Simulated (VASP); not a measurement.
The system is KCd2P2.

```
K Cd P
1.0
     4.52596    0.00000    0.00000
    -2.26298    3.91960    0.00000
     0.00000    0.00000    7.86190
K Cd P
1 2 2
Direct
  0.00000 0.00000 0.00000
  0.33333 0.66667 0.63830
  0.66667 0.33333 0.36170
  0.33333 0.66667 0.26840
  0.66667 0.33333 0.73160
```

The cell was generated, and may not be a known phase.

| Quantity | Value |
| --- | --- |
| Program | VASP 6.6.1 |
| Task | relaxation of cell and atoms |
| Functional | PBE |
| Potentials or basis | VASP PAW PBE potentials, release 64 (K_sv, Cd, P) |
| Cutoff | 500 eV |
| k mesh | 6 × 6 × 2 |
| Occupations | gaussian, width 0.1 eV |
| Spin | no spin polarisation |

At the start: pressure -3.1 GPa; volume 27.89 Å³/atom.

Question: Where does the relaxation end?

Answer: Over 10 steps the energy falls by 39.2 meV/atom and the volume is 26.41 Å³/atom (-5.3 %); space group P-3m1 (No. 164, to 0.1 Å) before and after.

Step by step:
| step | energy change (eV) | largest force (eV/Å) | pressure (GPa) | volume (Å³) |
| --- | --- | --- | --- | --- |
| 1 | 0.0000 | 0.6143 | -3.13 | 139.47 |
| 2 | -0.1531 | 0.2589 | 0.06 | 128.73 |
| 3 | -0.1540 | 0.2268 | 0.36 | 127.95 |
| 4 | -0.1661 | 0.1868 | 0.31 | 128.55 |
| 5 | -0.1888 | 0.1155 | 0.21 | 130.34 |
| 6 | -0.1719 | 0.1770 | 0.19 | 133.80 |
| 7 | -0.1927 | 0.1013 | 0.20 | 131.36 |
| 8 | -0.1947 | 0.0598 | -0.26 | 132.78 |
| 9 | -0.1947 | 0.0663 | -0.19 | 132.55 |
| 10 | -0.1960 | 0.0338 | 0.00 | 132.04 |

Final structure:
```cif
data_structure
_symmetry_space_group_name_H-M 'P 1'
_symmetry_Int_Tables_number 1
_cell_length_a 4.3584
_cell_length_b 4.3584
_cell_length_c 8.0264
_cell_angle_alpha 90.000
_cell_angle_beta 90.000
_cell_angle_gamma 120.000
_cell_volume 132.04
loop_
_atom_site_label
_atom_site_type_symbol
_atom_site_fract_x
_atom_site_fract_y
_atom_site_fract_z
_atom_site_occupancy
K1 K 0.00000 0.00000 0.00000 1
Cd1 Cd 0.33333 0.66667 0.62967 1
Cd2 Cd 0.66667 0.33333 0.37033 1
P1 P 0.33333 0.66667 0.28225 1
P2 P 0.66667 0.33333 0.71775 1
```

Caveat: the k points lie up to 0.39 Å⁻¹ apart in the final cell, too coarse for converged energies and pressures of a metal.

Cost: the PBE cell relaxation behind this (5 atoms in its input) took 8.4 min of wall time on one MPI rank of AMD EPYC 7R43 (Zen 3). Command: `mpirun -np 1 vasp_std > vasp.out`. The host was shared, so the time is rough.
